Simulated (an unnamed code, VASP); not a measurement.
## One calculation of Hg, two programs

INCAR

```
SYSTEM = Hg
PREC     = Accurate       ! precision mode
ENCUT    = 600            ! plane-wave cutoff, eV
EDIFF    = 1E-6           ! SCF threshold, eV
ISMEAR   = -1             ! smearing method
SIGMA    = 0.1            ! smearing width, eV
LREAL    = .FALSE.        ! projectors in reciprocal space
LASPH    = .TRUE.         ! aspherical terms in the spheres
NELM     = 100            ! most SCF steps
ALGO     = Normal         ! electronic algorithm
ISIF     = 3              ! what is computed and relaxed
LWAVE    = .FALSE.        ! write WAVECAR
LCHARG   = .FALSE.        ! write CHGCAR
GGA      = CA             ! functional
IBRION   = 2              ! ionic algorithm
NSW      = 80             ! ionic steps
EDIFFG   = -0.01          ! ionic threshold
```

The input KPOINTS:

```
Automatic mesh
0
G
  11 11 11
  0 0 0
```

File POSCAR:

```
Hg
1.0
    1.7290008993      0.9982391346      2.2280000000
   -1.7290008993      0.9982391346      2.2280000000
    0.0000000000     -1.9964782693      2.2280000000
Hg
1
Direct
    1.0000000000      0.0000000000      0.0000000000
```

Input for the unnamed code:

```yaml
crystal:
  lattice:
    - [1.7290008993, 0.9982391346, 2.228]
    - [-1.7290008993, 0.9982391346, 2.228]
    - [0.0, -1.9964782693, 2.228]
  atoms:
    - { symbol: Hg, position: [1.0, 0.0, 0.0] }
hamiltonian:
  xc: lda
  pseudopotentials:
    kind: paw
    paw:
      Hg: "pseudopotentials/Hg.paw"
basis:
  ecutwfc: 420
  fft_grid_basis: typed
kpoints:
  mp_grid: { grid: [11, 11, 11], shift: [0, 0, 0] }
magnetization:
  spin_polarized: false
scf:
  occupations: { method: fermi_dirac, width: 0.1 }
relax:
  max_steps: 60
  f_tol: 0.01
  cell: {}
```

Alike in both runs: task relaxation of cell and atoms; functional LDA; k mesh 11 × 11 × 11; occupations fermi-dirac, width 0.1 eV; no spin polarisation.

```csv
,VASP,unnamed code
version,VASP 6.6.1,unnamed code
potentials or method,"VASP PAW LDA potentials, release 64 (Hg), cutoff 600 eV","plane waves (420 eV) with PAW, scalar-relativistic"
valence electrons in the cell,12,20
```

```tsv
	VASP	unnamed code	unnamed code less VASP
relaxed volume (Å³/atom)	22.96	22.69	-0.274
relaxed cell length with the largest relative difference (Å)	2.963	2.946	-0.0174
```

LDA's correlation is that of Perdew and Zunger in VASP and of Perdew and Wang (1992) in the unnamed code. VASP's potentials hold 12 valence electrons a cell and the unnamed code's 20, so a difference there can come from the potentials and not from the codes.

Spin-orbit coupling is off throughout.
